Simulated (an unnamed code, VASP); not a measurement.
# CdTe: VASP beside the unnamed code

Contents of INCAR:

```
SYSTEM = CdTe
  PREC = Accurate
  ENCUT = 500
  EDIFF = 1E-6
  ISMEAR = 0
  SIGMA = 0.01
  LREAL = .FALSE.
  LASPH = .TRUE.
  NELM = 200
  ALGO = Normal
  ISIF = 2
  LWAVE = .FALSE.
  LCHARG = .TRUE.
  MAGMOM = 0 0 0 0 0 0
  LORBIT = 11
  LSORBIT = .TRUE.
  GGA_COMPAT = .FALSE.
  LORBMOM = .TRUE.
  GGA = PE
  LVHAR = .TRUE.
  NBANDS = 30
```

Contents of KPOINTS:

```
Automatic mesh
0
G
  10 10 10
  0 0 0
```

POSCAR

```
CdTe
1.0
    0.0000000000      3.3428409027      3.3428409027
    3.3428409027      0.0000000000      3.3428409027
    3.3428409027      3.3428409027      0.0000000000
Cd Te
1 1
Direct
    0.0000000000      0.0000000000      0.0000000000
    0.2500000000      0.2500000000      0.2500000000
```

Input for the unnamed code:

```yaml
crystal:
  lattice:
    - [0.0, 3.3428409027, 3.3428409027]
    - [3.3428409027, 0.0, 3.3428409027]
    - [3.3428409027, 3.3428409027, 0.0]
  atoms:
    - { symbol: Cd, position: [0.0, 0.0, 0.0] }
    - { symbol: Te, position: [0.25, 0.25, 0.25] }
basis:
  ecutwfc: 420
kpoints:
  mp_grid: { grid: [10, 10, 10] }
hamiltonian:
  xc: pbe
scf:
  occupations: { method: gaussian, width: 0.01 }
output:
  forces: true
  stress: true
  eigenvalues: true
magnetization:
  noncollinear: true
  spin_orbit: true
```

Alike in both runs: task single point; functional PBE; k mesh 10 × 10 × 10; occupations gaussian, width 0.01 eV; non-collinear spin, spin-orbit coupling.

|  | VASP | unnamed code |
| --- | --- | --- |
| version | VASP 6.6.1 | unnamed code |
| potentials or method | VASP PAW PBE potentials, release 64 (Cd, Te) | plane waves, PAW |
| plane-wave cutoff (eV) | 500 | 420 |
| valence electrons in the cell | 18 | 36 |

VASP gave:

```
pressure (GPa) : -0.8
```

Problem. Which values does the unnamed code return?

Solution. Pressure (GPa): -1.0.

VASP's potentials hold 18 valence electrons a cell and the unnamed code's 36, so a difference there can come from the potentials and not from the codes.

How long it took:

- unnamed code: 29 s of wall time on 1 thread of an Intel Xeon at 2.7 GHz, started by `dft run input.yaml --threads 1 --pin off --max-ram 3072MiB --backend cpu --events-out ev --progress --plain --runs-dir out`.

Each time is that of a single run on a shared host, so it is rough. A run may also have computed things that aren't shown. The unnamed code was a development build. These times show the scale of the cost.
